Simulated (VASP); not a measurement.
# In32P31Br (a cell with a defect) in VASP: single point with PBEsol

Aim: the single point of In32P31Br (a cell with a defect) with PBEsol.

Program: VASP 6.6.1. These are calculated values, not measurements. Logs are shortened: lines on timing, memory, paths and dates and some standing lists are left out, and cuts for length are marked.

## 1. The cell of the first run

The cell holds a defect, 64 atoms: a = 11.756 Å, b = 11.756 Å, c = 11.756 Å, α = 90.00°, β = 90.00°, γ = 90.00°.

## 2. Single point, PBEsol

Input file INCAR:

```
SYSTEM = In32P31Br
ALGO = Normal ; EDIFF = 1E-6
ENCUT = 400 ; GGA = PS
GGA_COMPAT = .False. ; ISIF = 2
ISMEAR = -1 ; LASPH = .True.
LCHARG = .False. ; LREAL = Auto
LWAVE = .False. ; NBANDS = 327
NELECT = 576.0 ; NELM = 120
PREC = Accurate ; SIGMA = 0.05
```

Input file KPOINTS:

```
k-points
0
Gamma
  1 1 1
  0 0 0
```

Input file POSCAR:

```
In32P31Br
1.0
   11.7560200000      0.0000000000      0.0000000000
    0.0000000000     11.7560200000      0.0000000000
    0.0000000000      0.0000000000     11.7560200000
In P Br
32 31 1
Direct
    0.0004570000      0.0007380000      0.0006790000
    0.0011160000      0.0013060000      0.4991880000
    0.0012640000      0.4992080000      0.0013510000
    0.0021820000      0.5001270000      0.5001400000
    0.4989200000      0.0014820000      0.0012250000
    0.4998020000      0.0023610000      0.5001720000
    0.4999010000      0.5001750000      0.0023850000
    0.4819860000      0.4822100000      0.4821280000
    0.2495140000      0.2496960000      0.0004740000
    0.2480670000      0.2482610000      0.4991320000
    0.2485760000      0.7505560000      0.0018590000
    0.2472790000      0.7495290000      0.5004110000
    0.7503030000      0.2488520000      0.0018530000
    0.7494410000      0.2474900000      0.5004410000
    0.7500540000      0.7502690000      0.0035030000
    0.7675390000      0.7678130000      0.4833150000
    0.2497320000      0.0002470000      0.2498230000
    0.2488020000      0.0015090000      0.7509090000
    0.2483680000      0.4987420000      0.2485020000
    0.2477130000      0.5001540000      0.7499290000
    0.7507070000      0.0013890000      0.2490890000
    0.7504530000      0.0031760000      0.7507190000
    0.7497580000      0.5000830000      0.2478120000
    0.7681330000      0.4827860000      0.7683870000
    0.0000900000      0.2498140000      0.2498470000
    0.0013840000      0.2490780000      0.7508090000
    0.0013230000      0.7508290000      0.2491530000
    0.0029820000      0.7505800000      0.7505900000
    0.4988130000      0.2484430000      0.2485160000
    0.5000630000      0.2478030000      0.7497390000
    0.4999380000      0.7498970000      0.2477850000
    0.4827240000      0.7682450000      0.7681580000
    0.1248900000      0.1250150000      0.1253370000
    0.1245260000      0.1247000000      0.6251900000
    0.1245670000      0.6248040000      0.1250970000
    0.1244400000      0.6248060000      0.6252210000
    0.6246890000      0.1246300000      0.1250170000
    0.6247130000      0.1245220000      0.6251480000
    0.6246720000      0.6248110000      0.1250620000
    0.3744620000      0.3745040000      0.1247750000
    0.3722800000      0.3724500000      0.6272750000
    0.3745930000      0.8751120000      0.1249300000
    0.3725140000      0.8767410000      0.6222880000
    0.8749580000      0.3747470000      0.1249670000
    0.8765700000      0.3727710000      0.6222870000
    0.8755120000      0.8756140000      0.1255160000
    0.8770930000      0.8772830000      0.6284830000
    0.3743640000      0.1248530000      0.3747230000
    0.3745530000      0.1251300000      0.8751570000
    0.3721920000      0.6273890000      0.3725250000
    0.3726540000      0.6223940000      0.8768970000
    0.8749330000      0.1250280000      0.3748480000
    0.8754540000      0.1256940000      0.8758430000
    0.8765020000      0.6223800000      0.3730160000
    0.8771420000      0.6285860000      0.8775230000
    0.1245990000      0.3745320000      0.3747460000
    0.1249020000      0.3747550000      0.8752440000
    0.1248870000      0.8751350000      0.3748750000
    0.1253590000      0.8756250000      0.8758710000
    0.6272290000      0.3723990000      0.3726010000
    0.6220660000      0.3728260000      0.8768910000
    0.6221180000      0.8767280000      0.3729960000
    0.6283590000      0.8773130000      0.8775050000
    0.6232970000      0.6235670000      0.6237080000
```

Potentials or basis: VASP PAW PBE potentials, release 64 (In_d, P, Br).

The run is started by

```sh
$ cat potpaw_PBE.64/In_d/POTCAR potpaw_PBE.64/P/POTCAR potpaw_PBE.64/Br/POTCAR > POTCAR
$ mpirun -np 1 vasp_gam > vasp.out
```

OUTCAR:

```text
SYSTEM = In32P31Br
   EDIFF = 1E-6
   ENCUT = 400
   GGA = PS
   ISIF = 2
   ISMEAR = -1
   LASPH = .True.
   LREAL = Auto
   NELECT = 576.0
   NELM = 120
   PREC = Accurate

 ion  position               nearest neighbor table
   1  0.000  0.001  0.001-  33 2.53  53 2.54  59 2.54  46 2.54
   2  0.001  0.001  0.499-  34 2.53  52 2.54  58 2.54  47 2.56  16 3.89
   3  0.001  0.499  0.001-  35 2.53  57 2.54  44 2.54  55 2.56  24 3.88
   4  0.002  0.500  0.500-  36 2.53  56 2.53  54 2.55  45 2.55
   5  0.499  0.001  0.001-  37 2.53  49 2.54  42 2.54  63 2.56  32 3.88
   6  0.500  0.002  0.500-  38 2.53  48 2.53  43 2.55  62 2.55
   7  0.500  0.500  0.002-  39 2.53  40 2.54  51 2.55  61 2.55
   8  0.482  0.482  0.482-  50 2.50  60 2.50  41 2.50  64 2.88  19 3.89  29 3.89  10 3.89
   9  0.250  0.250  0.000-  40 2.54  33 2.54  57 2.54  49 2.54
  10  0.248  0.248  0.499-  34 2.53  48 2.54  56 2.54  41 2.56   8 3.89
  11  0.249  0.751  0.002-  35 2.53  42 2.54  59 2.54  51 2.56  32 3.89
  12  0.247  0.750  0.500-  36 2.53  58 2.54  43 2.54  50 2.55
  13  0.750  0.249  0.002-  37 2.53  44 2.54  53 2.54  61 2.56  24 3.89
  14  0.749  0.247  0.500-  38 2.53  52 2.54  45 2.54  60 2.55
  15  0.750  0.750  0.004-  39 2.53  46 2.53  63 2.54  55 2.54
  16  0.768  0.768  0.483-  47 2.50  62 2.50  54 2.50  64 2.91   2 3.89  21 3.89  27 3.90
  17  0.250  0.000  0.250-  33 2.54  48 2.54  42 2.54  58 2.55
  18  0.249  0.002  0.751-  34 2.53  49 2.54  59 2.54  43 2.56  32 3.89
  19  0.248  0.499  0.249-  35 2.53  40 2.54  56 2.54  50 2.56   8 3.89
  20  0.248  0.500  0.750-  36 2.53  57 2.54  51 2.54  41 2.55
  21  0.751  0.001  0.249-  37 2.53  52 2.54  46 2.54  62 2.56  16 3.89
  22  0.750  0.003  0.751-  53 2.53  38 2.53  63 2.54  47 2.54
[... 40 lines left out ...]
  63  0.628  0.877  0.878-  32 2.50  22 2.54  15 2.54   5 2.56
  64  0.623  0.624  0.624-   8 2.88  16 2.91  32 2.92  24 2.92

  LATTYP: Found a simple cubic cell.
 ALAT       =    11.7560200000

  Lattice vectors:

 A1 = (  11.7560200000,   0.0000000000,   0.0000000000)
 A2 = (   0.0000000000,  11.7560200000,   0.0000000000)
 A3 = (   0.0000000000,   0.0000000000,  11.7560200000)

Analysis of symmetry for initial positions (statically):
=====================================================================
 Subroutine PRICEL returns:
 Original cell was already a primitive cell.

 Routine SETGRP: Setting up the symmetry group for a
 simple cubic supercell.

 Subroutine GETGRP returns: Found  1 space group operations
 (whereof  1 operations were pure point group operations)
 out of a pool of 48 trial point group operations.

The static configuration has the point symmetry C_1 .

Analysis of symmetry for dynamics (positions and initial velocities):
=====================================================================
 Subroutine PRICEL returns:
 Original cell was already a primitive cell.

 Routine SETGRP: Setting up the symmetry group for a
 simple cubic supercell.

 Subroutine GETGRP returns: Found  1 space group operations
 (whereof  1 operations were pure point group operations)
 out of a pool of 48 trial point group operations.

The dynamic configuration has the point symmetry C_1 .

 Subroutine INISYM returns: Found  1 space group operations
 (whereof  1 operations are pure point group operations),
 and found     1 'primitive' translations

----------------------------------------------------------------------------------------

                                     Primitive cell

  volume of cell :    1624.7291

  direct lattice vectors                    reciprocal lattice vectors
    11.756020000  0.000000000  0.000000000     0.085062802  0.000000000  0.000000000
     0.000000000 11.756020000  0.000000000     0.000000000  0.085062802  0.000000000
     0.000000000  0.000000000 11.756020000     0.000000000  0.000000000  0.085062802

  length of vectors
    11.756020000 11.756020000 11.756020000     0.085062802  0.085062802  0.085062802

  position of ions in fractional coordinates (direct lattice)
     0.000457000  0.000738000  0.000679000
     0.001116000  0.001306000  0.499188000
     0.001264000  0.499208000  0.001351000
     0.002182000  0.500127000  0.500140000
     0.498920000  0.001482000  0.001225000
     0.499802000  0.002361000  0.500172000
[... 56 lines left out ...]
     0.628359000  0.877313000  0.877505000
     0.623297000  0.623567000  0.623708000

  ion indices of the primitive-cell ions
   primitive index   ion index
                 1           1
                 2           2
                 3           3
                 4           4
                 5           5
                 6           6
[... 56 lines left out ...]
                63          63
                64          64

----------------------------------------------------------------------------------------

 KPOINTS: k-points

Automatic generation of k-mesh.
 Grid dimensions read from file:
 generate k-points for:    1    1    1

 Generating k-lattice:

  Cartesian coordinates                     Fractional coordinates (reciprocal lattice)
     0.085062802  0.000000000  0.000000000     1.000000000  0.000000000  0.000000000
     0.000000000  0.085062802  0.000000000     0.000000000  1.000000000  0.000000000
     0.000000000  0.000000000  0.085062802     0.000000000  0.000000000  1.000000000

  Length of vectors
     0.085062802  0.085062802  0.085062802

  Shift w.r.t. Gamma in fractional coordinates (k-lattice)
     0.000000000  0.000000000  0.000000000

 Subroutine IBZKPT returns following result:
 ===========================================

 Found      1 irreducible k-points:

 Following reciprocal coordinates:
            Coordinates               Weight
  0.000000  0.000000  0.000000      1.000000
   k-points           NKPTS =      1   k-points in BZ     NKDIM =      1   number of bands    NBANDS=    327
   number of dos      NEDOS =    301   number of ions     NIONS =     64
   total plane-waves  NPLWV = 512000
   dimension x,y,z NGX =    80 NGY =   80 NGZ =   80
   dimension x,y,z NGXF=   160 NGYF=  160 NGZF=  160
   ions per type =              32  31   1
   NGX,Y,Z   is equivalent  to a cutoff of  11.31, 11.31, 11.31 a.u.
   NGXF,Y,Z  is equivalent  to a cutoff of  22.63, 22.63, 22.63 a.u.
 SYSTEM =  In32P31Br
   PREC   = accura    normal or accurate (medium, high low for compatibility)
   ISTART =      0    job   : 0-new  1-cont  2-samecut
   ICHARG =      2    charge: 1-file 2-atom 10-const
   ISPIN  =      1    spin polarized calculation?
   LNONCOLLINEAR =      F non collinear calculations
   LSORBIT =      F    spin-orbit coupling
   LASPH  =      T    aspherical Exc in radial PAW
   ENCUT  =  400.0 eV  29.40 Ry    5.42 a.u.  19.17 19.17 19.17*2*pi/ulx,y,z
   NELM   =    120;   NELMIN=  2; NELMDL= -5     # of ELM steps
   EDIFF  = 0.1E-05   stopping-criterion for ELM
   LREAL  =      T    real-space projection
   EDIFFG = 0.1E-04   stopping-criterion for IOM
   NSW    =      0    number of steps for IOM
   IBRION =     -1    ionic relax: 0-MD 1-quasi-New 2-CG
   NFREE  =      0    steps in history (QN), initial steepest desc. (CG)
   ISIF   =      2    stress and relaxation
   ISYM   =      2    0-nonsym 1-usesym 2-fastsym
   POTIM  = 0.5000    time-step for ionic-motion
   TEBEG  =    0.0;   TEEND  =   0.0 temperature during run
   PSTRESS=    0.0 pullay stress
   NELECT =     576.0000    total number of electrons
   NUPDOWN=      -1.0000    fix difference up-down
   EMIN   =  10.00;   EMAX   =-10.00  energy-range for DOS
   EFERMI =   0.00;   METHOD = LEGACY
   ISMEAR =    -1;   SIGMA  =   0.05  broadening in eV -4-tet -1-fermi 0-gaus
   EFERMI_NEDOS =   21; number of points for ismear=-14 and -15
   IALGO  =     38    algorithm
   IMIX   =      4    mixing-type and parameters
     AMIX     =   0.40;   BMIX     =  1.00
     AMIX_MAG =   1.60;   BMIX_MAG =  1.00
  volume/ion in A,a.u.               =      25.39       171.32
  Fermi-wavevector in a.u.,A,eV,Ry     =   1.158658  2.189547 18.265670  1.342489
  Thomas-Fermi vector in A             =   2.295258
   LORBIT       =      0    0 simple, 1 ext, 2 COOP (PROOUT), +10 PAW based schemes
   GGA     = PS    functional components
   LHFCALC =     F    Hartree Fock is set to
   AEXX    =    0.0000 exact exchange contribution
   IVDW    =     0    specifies the selected vdW correction
   LEPSILON=     F    determine dielectric tensor
   LRPA    =     F    only Hartree local field effects (RPA)
 non-spin polarized calculation
  energy-cutoff  :      400.00
  volume of cell :     1624.73
 maximum number of plane-waves:     14712
 NGX is ok and might be reduce to    80
   NGX = 39   NGY = 39   NGZ = 39

 number of electron     575.9999661 magnetization

 Free energy of the ion-electron system (eV)
  ---------------------------------------------------
  ext. energy  EPLUGINS =         0.00000000
  ---------------------------------------------------
  free energy    TOTEN  =      -296.18404963 eV

  energy without entropy =     -296.17576176  energy(sigma->0) =     -296.17990569

 E-fermi :   5.2896     XC(G=0):  -9.3995

 val. band max:        4.9838405037   @ k =   0.0000   0.0000   0.0000
 cond. band min:       5.5429590128   @ k =   0.0000   0.0000   0.0000
 fundamental gap:      0.5591185090
 Fermi energy:         5.2895935785

 k-point     1 :       0.0000    0.0000    0.0000
  band No.  band energies     occupation
      1     -11.0827      2.00000
      2      -9.5774      2.00000
      3      -9.5764      2.00000
      4      -9.5718      2.00000
      5      -9.5319      2.00000
      6      -9.5318      2.00000
[... 292 lines left out ...]
    299       7.1453      0.00000
    300       7.3404      0.00000
 [bands above 300 left out]

------------------------ aborting loop because EDIFF is reached ----------------------------------------

  FORCE on cell =-STRESS in cart. coord.  units (eV):
  Direction    XX          YY          ZZ          XY          YZ          ZX
  --------------------------------------------------------------------------------------
  -------------------------------------------------------------------------------------
  Total      -12.7081812    -12.7091460    -12.7092291      0.4800431      0.5119416      0.5167146
  in kB      -12.5317878    -12.5327392    -12.5328211      0.4733799      0.5048357      0.5095424
  external PRESSURE =     -12.5324494 kB  Pullay stress =       0.0000000 kB

 VOLUME and BASIS-vectors are now :
 -----------------------------------------------------------------------------
  energy-cutoff  :      400.00
  volume of cell :     1624.73
      direct lattice vectors                 reciprocal lattice vectors
    11.756020000  0.000000000  0.000000000     0.085062802  0.000000000  0.000000000
     0.000000000 11.756020000  0.000000000     0.000000000  0.085062802  0.000000000
     0.000000000  0.000000000 11.756020000     0.000000000  0.000000000  0.085062802

 POSITION                                       TOTAL-FORCE (eV/Angst)
 -----------------------------------------------------------------------------------
      0.00537      0.00868      0.00798        -0.011098     -0.012403     -0.006817
      0.01312      0.01535      5.86846         0.005871      0.005367     -0.012894
      0.01486      5.86870      0.01588        -0.001448     -0.016368      0.007419
      0.02565      5.87950      5.87966        -0.012122     -0.019873     -0.017995
      5.86531      0.01742      0.01440        -0.012818     -0.004679      0.011449
      5.87568      0.02776      5.88003        -0.014980     -0.011281     -0.020814
[... 56 lines left out ...]
      7.38700     10.31371     10.31597        -0.039232     -0.011462     -0.013316
      7.32749      7.33067      7.33232         0.043986      0.036595      0.044324
 -----------------------------------------------------------------------------------
    total drift:                               -0.006477     -0.004276      0.006123

  FREE ENERGIE OF THE ION-ELECTRON SYSTEM (eV)
  ---------------------------------------------------
  free  energy   TOTEN  =      -296.1840496260 eV

  energy  without entropy=     -296.1757617602  energy(sigma->0) =     -296.17990569
```

Wall time 7.1 min (1 thread of AMD EPYC 7R43 (Zen 3), shared host); peak memory 0.97 GiB.

What came out:

```
Free energy   : -296.1840 eV
Largest force : 0.100 eV/Å
```

Forces on the atoms (eV/Å):
```
In  -0.011 -0.012 -0.007
In   0.006  0.005 -0.013
In  -0.001 -0.016  0.007
In  -0.012 -0.020 -0.018
In  -0.013 -0.005  0.011
In  -0.015 -0.011 -0.021
In  -0.017 -0.020 -0.004
In  -0.057 -0.058 -0.058
In  -0.022 -0.023 -0.014
In  -0.025 -0.023 -0.010
In  -0.025  0.004 -0.004
In  -0.025 -0.004 -0.029
In   0.006 -0.028 -0.003
In  -0.007 -0.028 -0.031
In  -0.005 -0.005  0.001
In   0.028  0.026 -0.064
In  -0.022 -0.017 -0.016
In  -0.034  0.001 -0.002
In  -0.032 -0.006 -0.024
In  -0.035 -0.026 -0.015
In  -0.006  0.007 -0.033
In  -0.015  0.001 -0.017
In  -0.015 -0.024 -0.026
In   0.020 -0.060  0.016
In  -0.017 -0.020 -0.018
In   0.002 -0.036  0.003
In   0.006 -0.004 -0.035
In   0.003 -0.014 -0.012
In  -0.013 -0.029 -0.024
In  -0.029 -0.034 -0.010
In  -0.024 -0.014 -0.027
In  -0.062  0.021  0.023
P    0.016  0.018  0.010
P    0.011  0.010  0.002
P    0.009  0.005  0.019
P    0.015  0.013  0.018
P    0.004  0.009  0.018
P    0.014  0.015  0.019
P    0.011  0.011  0.014
P    0.021  0.021  0.021
P    0.031  0.032  0.006
P    0.018  0.014  0.006
P    0.048  0.005  0.039
P    0.013  0.017  0.006
P    0.006  0.052  0.040
P    0.001  0.001  0.014
P   -0.011 -0.009 -0.031
P    0.020  0.020  0.014
P    0.017  0.010  0.006
P    0.033  0.001  0.031
P    0.047  0.039  0.008
P    0.008  0.008  0.020
P    0.004  0.017  0.002
P    0.011  0.031  0.046
P   -0.012 -0.040 -0.013
P    0.020  0.020  0.015
P    0.008  0.019  0.008
P    0.008  0.010  0.019
P    0.015  0.005  0.001
P    0.004  0.033  0.031
P    0.041  0.048  0.009
P    0.030  0.012  0.046
P   -0.039 -0.011 -0.013
Br   0.044  0.037  0.044
```

Caveat: the k points lie up to 0.53 Å⁻¹ apart; the cell carries a net charge on a neutralising background, which shifts energy and pressure; the cell is charged against a uniform background, so pressure and absolute levels hang on convention; the PAW data sets were made with another functional, which shifts forces and pressure a little; spin-orbit coupling is left out, which moves the levels of the heavy elements.
